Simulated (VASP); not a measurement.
Write the native input for VASP 6.6.1 that does the following.

```yaml
Task: single point
Functional: PBE
Potentials_or_basis: VASP PAW PBE potentials, release 64 (Zr_sv, S)
Cutoff: 500 eV
k_mesh: 4 × 4 × 4
Occupations: gaussian, width 0.01 eV
Spin: no spin polarisation
Dipole_correction: no
Further_INCAR_settings: ALGO = Normal; EDIFF = 1e-06; NBANDS = 19
```

The structure of ZrS2 lies in POSCAR:

```
ZrS2
1.0
    1.8394582235      1.0620117005      5.9893517699
   -1.8394582235      1.0620117005      5.9893517699
    0.0000000000     -2.1240234010      5.9893517699
Zr S
1 2
Direct
    0.0000000000      0.0000000000      0.0000000000
    0.2532313292      0.2532313292      0.2532313292
    0.7467686708      0.7467686708      0.7467686708
```

The input as run:

INCAR

```
ALGO = Normal ; EDIFF = 1E-6
ENCUT = 500 ; GGA = PE
GGA_COMPAT = F ; ISIF = 2
ISMEAR = 0 ; LASPH = T
LCHARG = F ; LREAL = F
LWAVE = F ; NBANDS = 19
NELM = 120 ; PREC = Accurate
SIGMA = 0.01
```

KPOINTS

```
k-points
0
Gamma
  4 4 4
```

Potentials or basis: VASP PAW PBE potentials, release 64 (Zr_sv, S).

Command:

```console
$ cat potpaw_PBE.64/Zr_sv/POTCAR potpaw_PBE.64/S/POTCAR > POTCAR
$ mpirun -np 1 vasp_std > vasp.out
```

Results of the run:

The pressure is 1.5 GPa and the largest force is 0.025 eV/Å. The band gap on the k mesh is 0.83 eV (least direct gap 1.55 eV).

Caveat: the k points lie up to 0.50 Å⁻¹ apart.

Run time: 36 s on 1 thread of Intel(R) Xeon(R) Platinum 8259CL CPU @ 2.50GHz (Skylake/Cascade Lake), on a shared host, peak memory 0.31 GiB.
